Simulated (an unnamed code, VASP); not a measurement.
## One calculation of Ge, two programs

```
Ge
1.0
     3.99697    0.00000    0.00000
    -1.99848    3.39225    0.00000
     0.00000    0.00000    6.59637
Ge
4
Cartesian
  1.9985 1.1307 0.4150
  0.0000 2.2615 3.7132
  1.9985 1.1307 2.8832
  0.0000 2.2615 6.1814
```

Change from the starting cell: strain -0.0200 x Voigt [0, 1, 0, 0, 0, 0], atoms carried along.

Alike in both runs: task single point; functional PBEsol; k mesh 12 × 12 × 8; occupations gaussian, width 0.15 eV; no spin polarisation.

```csv
,VASP,unnamed code
version,VASP 6.6.1,unnamed code
potentials or method,"VASP PAW PBE potentials, release 64 (Ge_d)","scalar-relativistic, plane waves, PAW"
plane-wave cutoff (eV),520,420
valence electrons in the cell,56,56
```

|  | VASP | unnamed code | unnamed code less VASP |
| --- | --- | --- | --- |
| gap on the k mesh at the Fermi level (eV) | none | none | - |
| pressure (GPa) | 1.3 | 1.5 | +0.14 |
| traceless stress, the component that is largest in VASP (GPa) | 2.11 | 2.11 | -0.005 |
| rms of the force components (eV/Å) | 0.115 | 0.116 | +0.0012 |

VASP's potentials were made for PBE, not for PBEsol. Atom by atom the forces differ by 0.001 eV/Å (rms over components). A gap of «none» marks a metal or a gap that the smearing closes. The functional is the same, so the differences come from potentials, cutoffs and numerics.

Run times:

- unnamed code: 21 s of wall time on 1 thread of an Intel Xeon Platinum 8488C (Sapphire Rapids), started by `dft run input.yaml --threads 1 --pin off --max-ram 2560MiB --backend cpu --events-out ev --progress --plain --runs-dir out`.

Each run was timed once on a shared host, so it is rough. A run may also have computed things that aren't shown. The unnamed code was a development build. These times show the scale of the cost.
